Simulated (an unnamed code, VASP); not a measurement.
PtSe2: VASP beside the unnamed code

```
Pt Se
1.0
     3.72400    0.00000    0.00000
    -1.86200    3.22508    0.00000
     0.00000    0.00000    5.06200
Pt Se
1 2
Direct
  0.00000 0.00000 0.00000
  0.66667 0.33333 0.75000
  0.33333 0.66667 0.25000
```

Alike in both runs: task relaxation of cell and atoms; functional PBE; k mesh 8 × 8 × 5; occupations fermi-dirac, width 0.05 eV; no spin polarisation.

```csv
,VASP,unnamed code
version,VASP 6.6.1,unnamed code
potentials or method,"VASP PAW PBE potentials, release 64 (Pt, Se)",unnamed-code PAW
plane-wave cutoff (eV),600,420
valence electrons in the cell,22,50
```

|  | VASP | unnamed code | unnamed code less VASP |
| --- | --- | --- | --- |
| relaxed volume (Å³/atom) | 26.22 | 26.62 | +0.397 |
| relaxed cell length with the largest relative difference (Å) | 6.455 | 6.553 | +0.0977 |

VASP's potentials hold 22 valence electrons a cell and the unnamed code's 50, so a difference there can come from the potentials and not from the codes.

Neither program's run includes spin-orbit coupling. Noted on VASP's run: the volume moved by over 15 %. Noted on the unnamed code's run: the volume moved by over 15 %; odd divisions of the mesh miss points on the zone boundary, where band edges often lie, so the gap on the mesh can be too wide; the plane-wave basis is chosen anew once the cell has moved, so the energies of steps on either side of that aren't comparable.

Cost of the runs:

- unnamed code: 175 s of wall time on 2 threads of an Intel Xeon at 2.5 GHz (Skylake/Cascade Lake), started by `dft run input.yaml --threads 2 --pin off --max-ram 5632MiB --backend cpu --events-out ev --progress --plain --runs-dir out`.

Each time is that of a single run on a shared host, so it is rough. The unnamed code's time covers its whole relaxation, of 20 steps. The unnamed code was a development build. These times show the scale of the cost.
